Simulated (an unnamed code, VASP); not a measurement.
## Sn2Ir: VASP beside the unnamed code

INCAR

```
SYSTEM = Sn2Ir
ALGO = Normal ; EDIFF = 1E-8
ENCUT = 520 ; GGA = CA
ISIF = 2 ; ISMEAR = -1
LASPH = .True. ; LCHARG = .False.
LEFG = .True. ; LREAL = .False.
LWAVE = .False. ; NBANDS = 26
NELM = 80 ; PREC = Accurate
SIGMA = 0.03
```

Contents of KPOINTS:

```
k-points
0
Gamma
  10 10 10
  0 0 0
```

Contents of POSCAR:

```
Sn2Ir
1.0
   -0.0633800000      3.1373100000      3.1373100000
    3.1373100000     -0.0633800000      3.1373100000
    3.1373100000      3.1373100000     -0.0633800000
Sn Ir
2 1
Direct
    0.2500000000      0.2500000000      0.2500000000
    0.7500000000      0.7500000000      0.7500000000
    0.0000000000      0.0000000000      0.0000000000
```

Input for the unnamed code:

```yaml
crystal:
  lattice:
    - [-0.06338, 3.13731, 3.13731]
    - [3.13731, -0.06338, 3.13731]
    - [3.13731, 3.13731, -0.06338]
  atoms:
    - { symbol: Sn, position: [0.25, 0.25, 0.25] }
    - { symbol: Sn, position: [0.75, 0.75, 0.75] }
    - { symbol: Ir, position: [0.0, 0.0, 0.0] }
kpoints:
  mp_grid: { grid: [10, 10, 10] }
scf:
  occupations: { method: fermi_dirac, width: 0.03 }
hamiltonian:
  xc: lda
  pseudopotentials: { kind: all_electron, datasets: crystal }
output:
  forces: true
  stress: true
  eigenvalues: true
  efg: { contact_densities: true }
```

Change from the starting cell: equal xy, yz and zx shear strains of -2 %, crystal datasets.

Alike in both runs: task electric field gradients; functional LDA; k mesh 10 × 10 × 10; occupations fermi-dirac, width 0.03 eV; no spin polarisation.

|  | VASP | unnamed code |
| --- | --- | --- |
| version | VASP 6.6.1 | unnamed code |
| potentials or method | VASP PAW LDA potentials, release 64 (Sn_d, Ir), cutoff 520 eV | all-electron PAW with datasets made for the crystal, scalar-relativistic |

|  | VASP | unnamed code | unnamed code less VASP |
| --- | --- | --- | --- |
| pressure (GPa) | -1.6 | -2.0 | -0.35 |
| traceless stress, the component that is largest in VASP (GPa) | 1.31 | 1.28 | -0.029 |
| rms of the force components (eV/Å) | 0.126 | 0.121 | -0.0044 |
| size of Vzz on the site where it differs most (V/Å²) | 43.4 | 27.5 | -15.81 |

LDA's correlation is that of Perdew and Zunger in VASP and of Perdew and Wang (1992) in the unnamed code. Atom by atom the forces differ by 0.004 eV/Å (rms over components). The unnamed code ran all-electron here, and VASP with PAW potentials.

Spin-orbit coupling is off throughout.

How long it took:

|  | VASP | unnamed code |
| --- | --- | --- |
| wall time | not given | 80 s |
| run on | 1 core | 1 thread |
| processor | Intel Xeon Platinum 8559C (Emerald Rapids) | Arm Neoverse V1 |
| launch command | `mpirun -np 1 vasp_std > vasp.out` | `dft run input.yaml --threads 1 --pin off --max-ram 4096MiB --backend cpu --events-out ev --progress --plain --runs-dir out` |

Each run was timed once on a shared host, so it is rough. A time includes anything else that the run computed. The unnamed code was a development build.
